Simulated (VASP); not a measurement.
# Rh (P6_3/mmc) in VASP: notebook

Runs on Rh. Level: r2SCAN. Tasks: single point.

Program: VASP 6.6.1. These are calculated values, not measurements. Logs are shortened: lines on timing, memory, paths and dates and some standing lists are left out, and cuts for length are marked.

## (1) The cell of the first run

Symmetry: P6_3/mmc, No. 194, hexagonal system. The conventional cell has a = 2.690 Å, b = 2.690 Å, c = 4.428 Å, α = 90.00°, β = 90.00°, γ = 120.00°. Rh (site symmetry -6m2) has 12 Rh at 2.69 to 2.70 Å within 3.5 Å.

This isn't the form of Rh at room conditions, which is fcc.

## (2) Single point, r2SCAN (strain -0.015 along x and y, +0.000 along z)

File POSCAR:

```
Rh
1.0
    2.6900143566      0.0000000000      0.0000000000
   -1.3450071783      2.3296207694      0.0000000000
    0.0000000000      0.0000000000      4.4284890000
Rh
2
Direct
    0.6666666667      0.3333333333      0.7500000000
    0.3333333333      0.6666666667      0.2500000000
```

File INCAR.step1:

```
SYSTEM = Rh
  PREC = Accurate
  ENCUT = 520
  ISMEAR = 0
  SIGMA = 0.15
  LREAL = .FALSE.
  LASPH = .TRUE.
  NELM = 80
  NBANDS = 22
  GGA = PE
  ALGO = Normal
  EDIFF = 1E-4
  LWAVE = .TRUE.
  LCHARG = .FALSE.
```

File INCAR.step2:

```
SYSTEM = Rh
  PREC = Accurate
  ENCUT = 520
  EDIFF = 1E-6
  ISMEAR = 0
  SIGMA = 0.15
  LREAL = .FALSE.
  LASPH = .TRUE.
  NELM = 80
  ALGO = Normal
  ISIF = 2
  LWAVE = .FALSE.
  LCHARG = .FALSE.
  METAGGA = R2SCAN
  LMIXTAU = .TRUE.
  NBANDS = 22
  ISTART = 1
```

File KPOINTS:

```
regular mesh
0
G
  18 18 12
  0 0 0
```

Potentials or basis: VASP PAW PBE potentials, release 64 (Rh_pv).

Command:

```console
$ cat potpaw_PBE.64/Rh_pv/POTCAR > POTCAR
$ cp INCAR.step1 INCAR
$ mpirun -np 1 vasp_std > vasp.out
$ cp INCAR.step2 INCAR
$ mpirun -np 1 vasp_std > vasp.out
```

OUTCAR:

```text
SYSTEM = Rh
   PREC = Accurate
   ENCUT = 520
   EDIFF = 1E-6
   ISMEAR = 0
   LREAL = .FALSE.
   LASPH = .TRUE.
   NELM = 80
   ISIF = 2
   METAGGA = R2SCAN
   ISTART = 1

 ion  position               nearest neighbor table
   1  0.667  0.333  0.750-   2 2.70   2 2.70   2 2.70   2 2.70   2 2.70   2 2.70
   2  0.333  0.667  0.250-   1 2.70   1 2.70   1 2.70   1 2.70   1 2.70   1 2.70

  LATTYP: Found a hexagonal cell.
 ALAT       =     2.6900143566
 C/A-ratio  =     1.6462696525

  Lattice vectors:

 A1 = (   2.6900143566,   0.0000000000,   0.0000000000)
 A2 = (  -1.3450071783,   2.3296207694,   0.0000000000)
 A3 = (   0.0000000000,   0.0000000000,   4.4284890000)

Analysis of symmetry for initial positions (statically):
=====================================================================
 Subroutine PRICEL returns:
 Original cell was already a primitive cell.

 Routine SETGRP: Setting up the symmetry group for a
 hexagonal supercell.

 Subroutine GETGRP returns: Found 24 space group operations
 (whereof 12 operations were pure point group operations)
 out of a pool of 24 trial point group operations.

The static configuration has the point symmetry D_3d.
 The point group associated with its full space group is D_6h.

Analysis of symmetry for dynamics (positions and initial velocities):
=====================================================================
 Subroutine PRICEL returns:
 Original cell was already a primitive cell.

 Routine SETGRP: Setting up the symmetry group for a
 hexagonal supercell.

 Subroutine GETGRP returns: Found 24 space group operations
 (whereof 12 operations were pure point group operations)
 out of a pool of 24 trial point group operations.

The dynamic configuration has the point symmetry D_3d.
 The point group associated with its full space group is D_6h.

 Subroutine INISYM returns: Found 24 space group operations
 (whereof 12 operations are pure point group operations),
 and found     1 'primitive' translations

----------------------------------------------------------------------------------------

                                     Primitive cell

  volume of cell :      27.7521

  direct lattice vectors                    reciprocal lattice vectors
     2.690014357  0.000000000  0.000000000     0.371745228  0.214627207  0.000000000
    -1.345007178  2.329620769  0.000000000     0.000000000  0.429254415  0.000000000
     0.000000000  0.000000000  4.428489000     0.000000000  0.000000000  0.225810655

  length of vectors
     2.690014357  2.690014357  4.428489000     0.429254415  0.429254415  0.225810655

  position of ions in fractional coordinates (direct lattice)
     0.666666667  0.333333333  0.750000000
     0.333333333  0.666666667  0.250000000

  ion indices of the primitive-cell ions
   primitive index   ion index
                 1           1
                 2           2

----------------------------------------------------------------------------------------

 KPOINTS: regular mesh

Automatic generation of k-mesh.
 Grid dimensions read from file:
 generate k-points for:   18   18   12

 Generating k-lattice:

  Cartesian coordinates                     Fractional coordinates (reciprocal lattice)
     0.020652513  0.011923734  0.000000000     0.055555556  0.000000000  0.000000000
     0.000000000  0.023847467  0.000000000     0.000000000  0.055555556  0.000000000
     0.000000000  0.000000000  0.018817555     0.000000000  0.000000000  0.083333333

  Length of vectors
     0.023847467  0.023847467  0.018817555

  Shift w.r.t. Gamma in fractional coordinates (k-lattice)
     0.000000000  0.000000000  0.000000000

 Subroutine IBZKPT returns following result:
 ===========================================

 Found    259 irreducible k-points:

 Following reciprocal coordinates:
            Coordinates               Weight
  0.000000  0.000000  0.000000      1.000000
  0.055556 -0.000000  0.000000      6.000000
  0.111111 -0.000000  0.000000      6.000000
  0.166667 -0.000000  0.000000      6.000000
  0.222222  0.000000  0.000000      6.000000
  0.277778 -0.000000  0.000000      6.000000
[... 16 lines left out ...]
  0.333333  0.111111  0.000000     12.000000
  0.388889  0.111111  0.000000     12.000000
 [... further k-points ...]
   k-points           NKPTS =    259   k-points in BZ     NKDIM =    259   number of bands    NBANDS=     22
   number of dos      NEDOS =    301   number of ions     NIONS =      2
   total plane-waves  NPLWV =  14400
   dimension x,y,z NGX =    20 NGY =   20 NGZ =   36
   dimension x,y,z NGXF=    40 NGYF=   40 NGZF=   72
   ions per type =               2
   NGX,Y,Z   is equivalent  to a cutoff of  12.36, 12.36, 13.51 a.u.
   NGXF,Y,Z  is equivalent  to a cutoff of  24.72, 24.72, 27.03 a.u.
 SYSTEM =  Rh
   PREC   = accura    normal or accurate (medium, high low for compatibility)
   ISTART =      1    job   : 0-new  1-cont  2-samecut
   ICHARG =      0    charge: 1-file 2-atom 10-const
   ISPIN  =      1    spin polarized calculation?
   LNONCOLLINEAR =      F non collinear calculations
   LSORBIT =      F    spin-orbit coupling
   LASPH  =      T    aspherical Exc in radial PAW
   ENCUT  =  520.0 eV  38.22 Ry    6.18 a.u.   5.00  5.00  8.23*2*pi/ulx,y,z
   NELM   =     80;   NELMIN=  2; NELMDL=  0     # of ELM steps
   EDIFF  = 0.1E-05   stopping-criterion for ELM
   LREAL  =      F    real-space projection
   EDIFFG = 0.1E-04   stopping-criterion for IOM
   NSW    =      0    number of steps for IOM
   IBRION =     -1    ionic relax: 0-MD 1-quasi-New 2-CG
   NFREE  =      0    steps in history (QN), initial steepest desc. (CG)
   ISIF   =      2    stress and relaxation
   ISYM   =      2    0-nonsym 1-usesym 2-fastsym
   POTIM  = 0.5000    time-step for ionic-motion
   TEBEG  =    0.0;   TEEND  =   0.0 temperature during run
   PSTRESS=    0.0 pullay stress
   NELECT =      30.0000    total number of electrons
   NUPDOWN=      -1.0000    fix difference up-down
   EMIN   =  10.00;   EMAX   =-10.00  energy-range for DOS
   EFERMI =   0.00;   METHOD = LEGACY
   ISMEAR =     0;   SIGMA  =   0.15  broadening in eV -4-tet -1-fermi 0-gaus
   EFERMI_NEDOS =   21; number of points for ismear=-14 and -15
   IALGO  =     38    algorithm
   IMIX   =      4    mixing-type and parameters
     AMIX     =   0.40;   BMIX     =  1.00
     AMIX_MAG =   1.60;   BMIX_MAG =  1.00
  volume/ion in A,a.u.               =      13.88        93.64
  Fermi-wavevector in a.u.,A,eV,Ry     =   1.680158  3.175038 38.408305  2.822931
  Thomas-Fermi vector in A             =   2.763942
   LORBIT       =      0    0 simple, 1 ext, 2 COOP (PROOUT), +10 PAW based schemes
   METAGGA = R2SCAN    functional components
   LHFCALC =     F    Hartree Fock is set to
   AEXX    =    0.0000 exact exchange contribution
   IVDW    =     0    specifies the selected vdW correction
   LEPSILON=     F    determine dielectric tensor
   LRPA    =     F    only Hartree local field effects (RPA)
 non-spin polarized calculation
 Gauss-broadening in eV      SIGMA  =   0.15
  energy-cutoff  :      520.00
  volume of cell :       27.75
 maximum number of plane-waves:       768
 NGX is ok and might be reduce to    20

 number of electron      29.9999997 magnetization

 Free energy of the ion-electron system (eV)
  ---------------------------------------------------
  ext. energy  EPLUGINS =         0.00000000
  ---------------------------------------------------
  free energy    TOTEN  =       -48.19437867 eV

  energy without entropy =      -48.15851663  energy(sigma->0) =      -48.17644765

 E-fermi :  11.6528     XC(G=0): -15.1378

 val. band max:       11.6513317213   @ k =   0.2222   0.1667   0.1667
 cond. band min:      11.6543175774   @ k =   0.3889   0.0556   0.1667
 fundamental gap:      0.0029858560
 Fermi energy:        11.6528170400

 k-point     1 :       0.0000    0.0000    0.0000
  band No.  band energies     occupation
      1     -36.9417      2.00000
      2     -36.2803      2.00000
      3     -36.2803      2.00000
      4     -36.1945      2.00000
      5     -36.1792      2.00000
      6     -36.1792      2.00000
[... 14 lines left out ...]
     21      28.9848      0.00000
     22      28.9848      0.00000

 k-point     2 :       0.0556   -0.0000    0.0000
  band No.  band energies     occupation
      1     -36.9343      2.00000
      2     -36.2984      2.00000
      3     -36.2860      2.00000
      4     -36.1981      2.00000
      5     -36.1972      2.00000
      6     -36.1823      2.00000
[... 14 lines left out ...]
     21      28.9847      0.00000
     22      28.9849      0.00000

 k-point     3 :       0.1111   -0.0000    0.0000
  band No.  band energies     occupation
      1     -36.9124      2.00000
      2     -36.3508      2.00000
      3     -36.3022      2.00000
      4     -36.2519      2.00000
      5     -36.2054      2.00000
      6     -36.1912      2.00000
[... 14 lines left out ...]
     21      28.9846      0.00000
     22      28.9853      0.00000

 k-point     4 :       0.1667   -0.0000    0.0000
  band No.  band energies     occupation
      1     -36.8776      2.00000
      2     -36.4310      2.00000
      3     -36.3332      2.00000
      4     -36.3266      2.00000
      5     -36.2192      2.00000
      6     -36.2052      2.00000
[... 14 lines left out ...]
     21      28.9845      0.00000
     22      28.9851      0.00000

 k-point     5 :       0.2222    0.0000    0.0000
  band No.  band energies     occupation
      1     -36.8321      2.00000
      2     -36.5295      2.00000
      3     -36.4311      2.00000
      4     -36.3559      2.00000
      5     -36.2389      2.00000
      6     -36.2230      2.00000
[... 14 lines left out ...]
     21      28.9844      0.00000
     22      28.9847      0.00000

 k-point     6 :       0.2778   -0.0000    0.0000
  band No.  band energies     occupation
      1     -36.7792      2.00000
      2     -36.6342      2.00000
      3     -36.5333      2.00000
      4     -36.3864      2.00000
      5     -36.2643      2.00000
      6     -36.2423      2.00000
[... 14 lines left out ...]
     21      28.9230      0.00000
     22      28.9847      0.00000

 k-point     7 :       0.3333    0.0000    0.0000
  band No.  band energies     occupation
      1     -36.7324      2.00000
      2     -36.7230      2.00000
      3     -36.6275      2.00000
      4     -36.4145      2.00000
      5     -36.2946      2.00000
      6     -36.2608      2.00000
[... 324 lines left out ...]
      6     -36.2475      2.00000
[... 14 lines left out ...]
     21      28.0448      0.00000
     22      28.9850      0.00000

 k-point    21 :       0.2222    0.1111    0.0000
  band No.  band energies     occupation
      1     -36.7619      2.00000
      2     -36.6327      2.00000
      3     -36.5706      2.00000
      4     -36.3948      2.00000
      5     -36.2776      2.00000
      6     -36.2732      2.00000
[... 14 lines left out ...]
     21      26.9866      0.00000
     22      28.9846      0.00000

 k-point    22 :       0.2778    0.1111    0.0000
  band No.  band energies     occupation
      1     -36.7229      2.00000
      2     -36.7069      2.00000
      3     -36.6414      2.00000
      4     -36.4355      2.00000
      5     -36.3038      2.00000
      6     -36.3010      2.00000
[... 14 lines left out ...]
     21      25.9315      0.00000
     22      28.4340      0.00000

 k-point    23 :       0.3333    0.1111    0.0000
  band No.  band energies     occupation
      1     -36.7965      2.00000
      2     -36.6983      2.00000
      3     -36.6537      2.00000
      4     -36.4684      2.00000
      5     -36.3372      2.00000
      6     -36.3199      2.00000
[... 14 lines left out ...]
     21      25.0071      0.00000
     22      27.6686      0.00000

 k-point    24 :       0.3889    0.1111    0.0000
  band No.  band energies     occupation
      1     -36.8444      2.00000
      2     -36.7354      2.00000
      3     -36.6109      2.00000
      4     -36.4896      2.00000
      5     -36.3669      2.00000
      6     -36.3322      2.00000
[... 14 lines left out ...]
     21      24.3573      0.00000
     22      27.0206      0.00000

 [... further k-points ...]

------------------------ aborting loop because EDIFF is reached ----------------------------------------

  FORCE on cell =-STRESS in cart. coord.  units (eV):
  Direction    XX          YY          ZZ          XY          YZ          ZX
  --------------------------------------------------------------------------------------
  -------------------------------------------------------------------------------------
  Total        0.1578853      0.1578853     -0.8020536     -0.0000000     -0.0000000      0.0000000
  in kB        9.1150063      9.1150063    -46.3040078     -0.0000000     -0.0000000      0.0000000
  external PRESSURE =      -9.3579984 kB  Pullay stress =       0.0000000 kB

 VOLUME and BASIS-vectors are now :
 -----------------------------------------------------------------------------
  energy-cutoff  :      520.00
  volume of cell :       27.75
      direct lattice vectors                 reciprocal lattice vectors
     2.690014357  0.000000000  0.000000000     0.371745228  0.214627207  0.000000000
    -1.345007178  2.329620769  0.000000000     0.000000000  0.429254415  0.000000000
     0.000000000  0.000000000  4.428489000     0.000000000  0.000000000  0.225810655

 POSITION                                       TOTAL-FORCE (eV/Angst)
 -----------------------------------------------------------------------------------
      1.34501      0.77654      3.32137        -0.000000     -0.000000      0.000000
     -0.00000      1.55308      1.10712         0.000000      0.000000      0.000000
 -----------------------------------------------------------------------------------
    total drift:                               -0.000000      0.000000     -0.000000

  FREE ENERGIE OF THE ION-ELECTRON SYSTEM (eV)
  ---------------------------------------------------
  free  energy   TOTEN  =       -48.1943786706 eV

  energy  without entropy=      -48.1585166280  energy(sigma->0) =      -48.17644765
```

It took 7.2 min on 1 thread of Intel Xeon 6975P-C (Granite Rapids), shared host; peak memory 0.24 GiB.

Results:

```
Free energy            : -48.1944 eV
Pressure               : -0.9 GPa
Band gap on the k mesh : zero (bands 15 and 16 overlap by 2.51 eV)
```

Stress tensor (GPa, compression positive):
```
 0.91  0.00  0.00
 0.00  0.91  0.00
 0.00  0.00 -4.63
```

Caveat: the cell differs from its parent crystal (strain -0.015 along x and y, +0.000 along z); the stress differs along the axes, from -5 to 1 GPa; the PAW data sets were made with another functional, which shifts forces and pressure a little.

## (3) Single point, r2SCAN (strain +0.000 along x and y, -0.015 along z)

File POSCAR:

```
Rh
1.0
    2.7309790422      0.0000000000      0.0000000000
   -1.3654895211      2.3650972278      0.0000000000
    0.0000000000      0.0000000000      4.3620616650
Rh
2
Direct
    0.6666666667      0.3333333333      0.7500000000
    0.3333333333      0.6666666667      0.2500000000
```

File INCAR.step1:

```
PREC     = Accurate       # precision mode
ENCUT    = 520            # plane-wave cutoff, eV
ISMEAR   = 0              # smearing method
SIGMA    = 0.15           # smearing width, eV
LREAL    = False          # projectors in reciprocal space
LASPH    = True           # aspherical terms in the spheres
NELM     = 80             # most SCF steps
NBANDS   = 22             # bands
GGA      = PE             # functional
ALGO     = Normal         # electronic algorithm
EDIFF    = 1E-4           # SCF threshold, eV
LWAVE    = True           # write WAVECAR
LCHARG   = False          # write CHGCAR
```

File INCAR.step2:

```
PREC     = Accurate       # precision mode
ENCUT    = 520            # plane-wave cutoff, eV
EDIFF    = 1E-6           # SCF threshold, eV
ISMEAR   = 0              # smearing method
SIGMA    = 0.15           # smearing width, eV
LREAL    = False          # projectors in reciprocal space
LASPH    = True           # aspherical terms in the spheres
NELM     = 80             # most SCF steps
ALGO     = Normal         # electronic algorithm
ISIF     = 2              # what is computed and relaxed
LWAVE    = False          # write WAVECAR
LCHARG   = False          # write CHGCAR
METAGGA  = R2SCAN         # meta-GGA
LMIXTAU  = True         
NBANDS   = 22             # bands
ISTART   = 1
```

File KPOINTS:

```
regular mesh
0
Gamma
  18 18 12
```

Potentials or basis: VASP PAW PBE potentials, release 64 (Rh_pv).

Command:

```console
$ cat potpaw_PBE.64/Rh_pv/POTCAR > POTCAR
$ cp INCAR.step1 INCAR
$ mpirun -np 1 vasp_std > vasp.out
$ cp INCAR.step2 INCAR
$ mpirun -np 1 vasp_std > vasp.out
```

Run time: 5.4 min. Hardware: 1 thread of Intel Xeon 6975P-C (Granite Rapids), shared host; peak memory 0.23 GiB.

Results (log left out):

| Item | Value |
| --- | --- |
| Free energy | -48.1928 eV |
| Pressure | -4.9 GPa |
| Band gap on the k mesh | zero (bands 15 and 16 overlap by 2.40 eV) |

Stress tensor (GPa, compression positive):
```
-5.56  0.00  0.00
 0.00 -5.56  0.00
 0.00  0.00 -3.55
```

Levels at points of the mesh, in eV from the Fermi level:
| k point | band 12 | band 13 | band 14 | band 15 | band 16 | band 17 | band 18 | band 19 |
| --- | --- | --- | --- | --- | --- | --- | --- | --- |
| (0.00, 0.00, 0.00) | -2.50 | -2.50 | -2.02 | -2.02 | 0.12 | 0.12 | 1.03 | 9.01 |
| (0.50, 0.00, 0.00) | -2.19 | -2.15 | 0.35 | 0.65 | 0.67 | 3.08 | 5.24 | 10.74 |
| (0.00, 0.00, 0.50) | -3.18 | -3.15 | -3.15 | -0.45 | -0.45 | -0.45 | -0.45 | 15.56 |
| (0.50, 0.00, 0.50) | -1.73 | -0.29 | -0.29 | 0.55 | 0.55 | 2.81 | 2.81 | 9.54 |

Caveat: the cell differs from its parent crystal (strain +0.000 along x and y, -0.015 along z); the cell stands under tension; the PAW data sets were made with another functional, which shifts forces and pressure a little.

(Part 1 of 2 ends here.)
